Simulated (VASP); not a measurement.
Write the native input for VASP 6.6.1 that does the following.

* Task: single point
* Functional: PBEsol
* Potentials or basis: VASP PAW PBE potentials, release 64 (Zn, Cd, Te)
* Cutoff: 520 eV
* k mesh: 6 × 6 × 2
* Occupations: gaussian, width 0.02 eV
* Spin: no spin polarisation
* Dipole correction: no
* k mesh for the DOS: 9 × 9 × 3
* Occupations for the DOS: tetrahedron
* Further INCAR settings: ALGO = Normal; EDIFF = 1e-06; NBANDS = 66

Zn2CdTe3:

```
Zn Cd Te
1.0
     4.45723    0.00000    0.00000
    -2.22862    3.86008    0.00000
     0.00000    0.00000   22.11144
Zn Cd Te
4 2 6
Direct
  0.33333 0.66667 0.00314
  0.33333 0.66667 0.66327
  0.66667 0.33333 0.16328
  0.66667 0.33333 0.50314
  0.33333 0.66667 0.33540
  0.66667 0.33333 0.83540
  0.33333 0.66667 0.12461
  0.33333 0.66667 0.46427
  0.33333 0.66667 0.78431
  0.66667 0.33333 0.28431
  0.66667 0.33333 0.62461
  0.66667 0.33333 0.96427
```

These files were run (other wordings do the same):

POSCAR

```
Zn2CdTe3
1.0
    4.4572321909      0.0000000000      0.0000000000
   -2.2286160954      3.8600763079      0.0000000000
    0.0000000000      0.0000000000     22.1114411000
Zn Cd Te
4 2 6
Direct
    0.3333333333      0.6666666667      0.0031390000
    0.3333333333      0.6666666667      0.6632750000
    0.6666666667      0.3333333333      0.1632750000
    0.6666666667      0.3333333333      0.5031390000
    0.3333333333      0.6666666667      0.3354000000
    0.6666666667      0.3333333333      0.8354000000
    0.3333333333      0.6666666667      0.1246060000
    0.3333333333      0.6666666667      0.4642730000
    0.3333333333      0.6666666667      0.7843070000
    0.6666666667      0.3333333333      0.2843070000
    0.6666666667      0.3333333333      0.6246060000
    0.6666666667      0.3333333333      0.9642730000
```

INCAR.step1

```
ALGO = Normal
EDIFF = 1E-6
ENCUT = 520
GGA = PS
ISIF = 2
ISMEAR = 0
LASPH = T
LCHARG = T
LREAL = F
LWAVE = F
NBANDS = 66
NELM = 80
PREC = Accurate
SIGMA = 0.02
```

KPOINTS.step1

```
k-points
0
Gamma
  6 6 2
```

INCAR.step2

```
ALGO = Normal
EDIFF = 1E-6
ENCUT = 520
GGA = PS
ICHARG = 11
ISIF = 2
ISMEAR = -5
LASPH = T
LCHARG = F
LORBIT = 11
LREAL = F
LWAVE = F
NBANDS = 66
NEDOS = 2001
NELM = 80
PREC = Accurate
SIGMA = 0.02
```

KPOINTS.step2

```
k-points
0
Gamma
  9 9 3
```

Potentials or basis: VASP PAW PBE potentials, release 64 (Zn, Cd, Te).

The run is started by

```sh
$ cat potpaw_PBE.64/Zn/POTCAR potpaw_PBE.64/Cd/POTCAR potpaw_PBE.64/Te/POTCAR > POTCAR
$ cp INCAR.step1 INCAR
$ cp KPOINTS.step1 KPOINTS
$ mpirun -np 1 vasp_std > vasp.out
$ cp INCAR.step2 INCAR
$ cp KPOINTS.step2 KPOINTS
$ mpirun -np 1 vasp_std > vasp.out
```

Results of the run:

The valence electrons inside the program's atomic spheres are Zn 10.68; Cd 10.31; Te 3.40, 3.42 (each value once).

Run time: 8.1 min on 1 thread of AMD EPYC 9R45 96-Core Processor (Zen 5), with other jobs on the host, peak memory 0.75 GiB.
